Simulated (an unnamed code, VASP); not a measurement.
# Si12O22F in VASP and in the unnamed code

INCAR

```
SYSTEM = Si12O22F
PREC     = Accurate       ! precision mode
ENCUT    = 520            ! plane-wave cutoff, eV
EDIFF    = 1E-6           ! SCF threshold, eV
ISMEAR   = 0              ! smearing method
SIGMA    = 0.02           ! smearing width, eV
LREAL    = Auto         
LASPH    = .True.         ! aspherical terms in the spheres
NELM     = 150            ! most SCF steps
ALGO     = Normal         ! electronic algorithm
ISIF     = 2              ! what is computed and relaxed
LWAVE    = .False.        ! write WAVECAR
LCHARG   = .False.        ! write CHGCAR
ISPIN    = 2              ! spin polarisation
MAGMOM   = 0 0 0 0 0 0 0 0 0 0 0 0 0 0 0 0 0 0 0 0 0 0 0 0 0 0 0 0 0 0 0 0 0 0 1 ! initial moments
LORBIT   = 11             ! projections on sites
IBRION   = 2              ! ionic algorithm
NSW      = 80             ! ionic steps
EDIFFG   = -0.03          ! ionic threshold
KPAR     = 2            
NCORE    = 2
```

KPOINTS

```
regular mesh
0
Gamma
  2 2 2
  0 0 0
```

Contents of POSCAR:

```
Si12O22F
1.0
   -2.2915000000      3.9689940000      5.1890000000
    4.5830000000      0.0000000000      5.1890000000
    4.5830000000      7.9379890000      0.0000000000
Si O F
12 22 1
Direct
    0.9428666900      0.3904666400      0.0285667000
    0.5571333400      0.1095333300      0.9452333400
    0.0000000000      0.0000000000      0.2762000000
    0.9428666900      0.3904666500      0.5285667000
    0.5571333400      0.1095333200      0.4452333500
   -0.0000000100      0.0000000100      0.7761999900
    0.4428666800      0.8904666600      0.2785666800
    0.0571333300      0.6095333300      0.1952333300
    0.5000000100      0.4999999900      0.5262000100
    0.4428666700      0.8904666600      0.7785666700
    0.0571333300      0.6095333400      0.6952333300
    0.5000000100      0.4999999900      0.0262000200
    0.0734500000      0.1688500000      0.1158750000
    0.9881166900      0.5875166400      0.0536417100
    0.3018833400      0.6070833300      0.1487583400
    0.4265500000      0.3311500000      0.9870250000
    0.5118833500      0.9124833200      0.0914583500
    0.1981166700      0.8929166600      0.3532416700
    0.9881166900      0.5875166500      0.5536417000
    0.3018833400      0.6070833300      0.6487583400
    0.4265500100      0.3311499900      0.4870250100
    0.5118833400      0.9124833300      0.5914583500
    0.5734500100      0.6688499900      0.3658750200
    0.4881166800      0.0875166600      0.3036416800
    0.8018833500      0.1070833200      0.3987583600
    0.9265500200      0.8311499800      0.2370250300
    0.0118833300      0.4124833400      0.3414583300
    0.6981166800      0.3929166500      0.6032416900
    0.5734500100      0.6688499900      0.8658750100
    0.4881166700      0.0875166600      0.8036416700
    0.8018833500      0.1070833200      0.8987583500
    0.9265500200      0.8311499800      0.7370250300
    0.0118833300      0.4124833400      0.8414583200
    0.6981166800      0.3929166500      0.1032416900
    0.0734500000      1.1688500000      0.6158749900
```

Input for the unnamed code:

```yaml
crystal:
  lattice:
    - [-2.2915, 3.968994, 5.189]
    - [4.583, 0.0, 5.189]
    - [4.583, 7.937989, 0.0]
  atoms:
    - { symbol: Si, position: [0.94286669, 0.39046664, 0.0285667] }
    - { symbol: Si, position: [0.55713334, 0.10953333, 0.94523334] }
    - { symbol: Si, position: [0.0, 0.0, 0.2762] }
    - { symbol: O, position: [0.07345, 0.16885, 0.115875] }
    - { symbol: O, position: [0.98811669, 0.58751664, 0.05364171] }
    - { symbol: O, position: [0.30188334, 0.60708333, 0.14875834] }
    - { symbol: O, position: [0.42655, 0.33115, 0.987025] }
    - { symbol: O, position: [0.51188335, 0.91248332, 0.09145835] }
    - { symbol: O, position: [0.19811667, 0.89291666, 0.35324167] }
    - { symbol: Si, position: [0.94286669, 0.39046665, 0.5285667] }
    - { symbol: Si, position: [0.55713334, 0.10953332, 0.44523335] }
    - { symbol: Si, position: [-1.0e-08, 1.0e-08, 0.77619999] }
    - { symbol: O, position: [0.98811669, 0.58751665, 0.5536417] }
    - { symbol: O, position: [0.30188334, 0.60708333, 0.64875834] }
    - { symbol: O, position: [0.42655001, 0.33114999, 0.48702501] }
    - { symbol: O, position: [0.51188334, 0.91248333, 0.59145835] }
    - { symbol: F, position: [0.07345, 1.16885, 0.61587499], spin: 1.0 }
    - { symbol: Si, position: [0.44286668, 0.89046666, 0.27856668] }
    - { symbol: Si, position: [0.05713333, 0.60953333, 0.19523333] }
    - { symbol: Si, position: [0.50000001, 0.49999999, 0.52620001] }
    - { symbol: O, position: [0.57345001, 0.66884999, 0.36587502] }
    - { symbol: O, position: [0.48811668, 0.08751666, 0.30364168] }
    - { symbol: O, position: [0.80188335, 0.10708332, 0.39875836] }
    - { symbol: O, position: [0.92655002, 0.83114998, 0.23702503] }
    - { symbol: O, position: [0.01188333, 0.41248334, 0.34145833] }
    - { symbol: O, position: [0.69811668, 0.39291665, 0.60324169] }
    - { symbol: Si, position: [0.44286667, 0.89046666, 0.77856667] }
    - { symbol: Si, position: [0.05713333, 0.60953334, 0.69523333] }
    - { symbol: Si, position: [0.50000001, 0.49999999, 0.02620002] }
    - { symbol: O, position: [0.57345001, 0.66884999, 0.86587501] }
    - { symbol: O, position: [0.48811667, 0.08751666, 0.80364167] }
    - { symbol: O, position: [0.80188335, 0.10708332, 0.89875835] }
    - { symbol: O, position: [0.92655002, 0.83114998, 0.73702503] }
    - { symbol: O, position: [0.01188333, 0.41248334, 0.84145832] }
    - { symbol: O, position: [0.69811668, 0.39291665, 0.10324169] }
magnetization:
  spin_polarized: true
basis:
  ecutwfc: 420.0
kpoints:
  mp_grid: { grid: [2, 2, 2] }
hamiltonian:
  xc: lda
  pseudopotentials: { kind: paw, paw: { folder: soft_1 } }
scf:
  occupations: { method: gaussian, width: 0.02 }
  lower_state_search: "off"
relax:
  f_tol: 0.03
  max_steps: 60
  adjacent_minimum: "off"
```

Alike in both runs: task relaxation of the atoms; functional LDA; k mesh 2 × 2 × 2; occupations gaussian, width 0.02 eV; collinear spin.

```csv
,VASP,unnamed code
version,VASP 6.6.1,unnamed code
potentials or method,"VASP PAW LDA potentials, release 64 (Si, O, F)","scalar-relativistic, plane waves, PAW"
plane-wave cutoff (eV),520,420
valence electrons in the cell,187,187
```

```csv
,VASP,unnamed code,unnamed code less VASP
net moment per atom (μB),0.00,0.03,+0.029
size of the moment on the site where the two differ most (μB),0.00,0.08,+0.085
```

The unnamed code warns that its potentials were made for another functional, while VASP's fit it. LDA's correlation is that of Perdew and Zunger in VASP and of Perdew and Wang (1992) in the unnamed code. Site moments also hang on the region over which each program counts them. The unnamed code's warnings: magnetization residual over threshold.

The k mesh is coarse, so the values compare programs but aren't converged.

How long it took:

- unnamed code: 223 s of wall time on 4 threads of an Arm Neoverse V2, started by `dft run input.yaml --threads 4 --pin off --max-ram 10240MiB --backend cpu --events-out ev --progress --plain --runs-dir out`.

Each time is that of a single run on a shared host, so it is rough. The unnamed code's time covers its whole relaxation, of 13 steps. The unnamed code was a development build.
